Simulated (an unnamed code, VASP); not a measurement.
# Ti: VASP beside the unnamed code

POSCAR

```
Ti
1.0
    0.0000000000      2.0909000000      2.0300000000
    1.9691000000      0.0000000000      2.0300000000
    1.9691000000      2.0909000000      0.0000000000
Ti
1
Direct
    0.0000000000      0.0000000000      0.0000000000
```

INCAR.step1

```
ALGO = Normal ; EDIFF = 1E-4
ENCUT = 520 ; GGA = PE
ISMEAR = 0 ; LASPH = True
LCHARG = False ; LREAL = False
LWAVE = True ; NBANDS = 12
NELM = 80 ; PREC = Accurate
SIGMA = 0.15
```

File INCAR.step2:

```
ALGO = Normal ; EDIFF = 1E-7
ENCUT = 520 ; ISIF = 2
ISMEAR = 0 ; ISTART = 1
LASPH = True ; LCHARG = False
LMIXTAU = True ; LREAL = False
LWAVE = False ; METAGGA = R2SCAN
NBANDS = 12 ; NELM = 80
PREC = Accurate ; SIGMA = 0.15
```

File KPOINTS:

```
k-points
0
Gamma
  20 20 20
```

Input for the unnamed code:

```yaml
crystal:
  lattice:
    - [0.0, 2.0909, 2.03]
    - [1.9691, 0.0, 2.03]
    - [1.9691, 2.0909, 0.0]
  atoms:
    - { symbol: Ti, position: [0.0, 0.0, 0.0] }
basis:
  ecutwfc: 500
kpoints:
  mp_grid: { grid: [20, 20, 20] }
hamiltonian:
  xc: r2scan
scf:
  occupations: { method: gaussian, width: 0.15 }
output:
  forces: true
  stress: true
  eigenvalues: true
  write_density: true
  write_potential: true
  elf: true
  volumetric_format: npy
```

Change from the starting cell: strain -0.0300 x Voigt [1, -1, 0, 0, 0, 0], atoms carried along.

Alike in both runs: task single point; functional r2SCAN; k mesh 20 × 20 × 20; occupations gaussian, width 0.15 eV; no spin polarisation.

|  | VASP | unnamed code |
| --- | --- | --- |
| version | VASP 6.6.1 | unnamed code |
| potentials or method | VASP PAW PBE potentials, release 64 (Ti_sv) | scalar-relativistic, plane waves, PAW |
| plane-wave cutoff (eV) | 520 | 500 |
| valence electrons in the cell | 12 | 12 |

|  | VASP | unnamed code | unnamed code less VASP |
| --- | --- | --- | --- |
| gap on the k mesh at the Fermi level (eV) | none | none | - |
| pressure (GPa) | 4.9 | 4.5 | -0.45 |
| traceless stress, the component that is largest in VASP (GPa) | 0.96 | 0.95 | -0.009 |

VASP's potentials were made for PBE, not for r2SCAN. A gap of «none» marks a metal or a gap that the smearing closes. With one functional, cell and mesh, what is left measures potentials, basis and numerics.

Time and hardware:

|  | VASP | unnamed code |
| --- | --- | --- |
| wall time | not given | 72 s |
| run on | 1 core | 1 thread |
| processor | AMD EPYC 9R45 (Zen 5) | Intel Xeon at 2.5 GHz (Skylake/Cascade Lake) |
| launch command | `mpirun -np 1 vasp_std > vasp.out` | `dft run input.yaml --threads 1 --pin off --max-ram 2560MiB --backend cpu --events-out ev --progress --plain --runs-dir out` |

Each run was timed once on a shared host, so it is rough. A time includes anything else that the run computed. The unnamed code was a development build.
